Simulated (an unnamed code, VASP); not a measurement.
One calculation of ZnCl4, two programs

```
Zn Cl
1.0
     4.82138    0.00000    0.00000
    -2.41069    4.17544    0.00000
     0.00000    0.00000    7.79824
Zn Cl
1 4
Direct
  0.00000 0.00000 0.50000
  0.33333 0.66667 0.86645
  0.33333 0.66667 0.13355
  0.66667 0.33333 0.13355
  0.66667 0.33333 0.86645
```

Alike in both runs: task relaxation of cell and atoms; functional PBE; k mesh 6 × 6 × 2; occupations gaussian, width 0.1 eV; no spin polarisation.

```csv
,VASP,unnamed code
version,VASP 6.6.1,unnamed code
potentials or method,"VASP PAW PBE potentials, release 64 (Zn, Cl), cutoff 600 eV","scalar-relativistic, plane waves, PAW"
valence electrons in the cell,40,40
```

```csv
,VASP,unnamed code,unnamed code less VASP
"gap on the k mesh at the Fermi level, each at its own relaxed structure (eV)",1.61,1.01,-0.597
relaxed volume (Å³/atom),60.67,48.87,-11.802
relaxed cell length with the largest relative difference (Å),7.465,6.727,-0.7379
```

One of these differences is far larger than is usual between the two programs; its cause wasn't traced.

Noted on VASP's run: the volume moved by over 15 %.

Run times:

- unnamed code: 67 s of wall time on 1 thread of an Arm Neoverse V2, started by `dft run input.yaml --threads 1 --pin off --max-ram 2048MiB --backend cpu --events-out ev --progress --plain --runs-dir out`.

Each time is that of a single run on a shared host, so it is rough. The unnamed code's time covers its whole relaxation, of 18 steps. The unnamed code was a development build. These times show the scale of the cost.
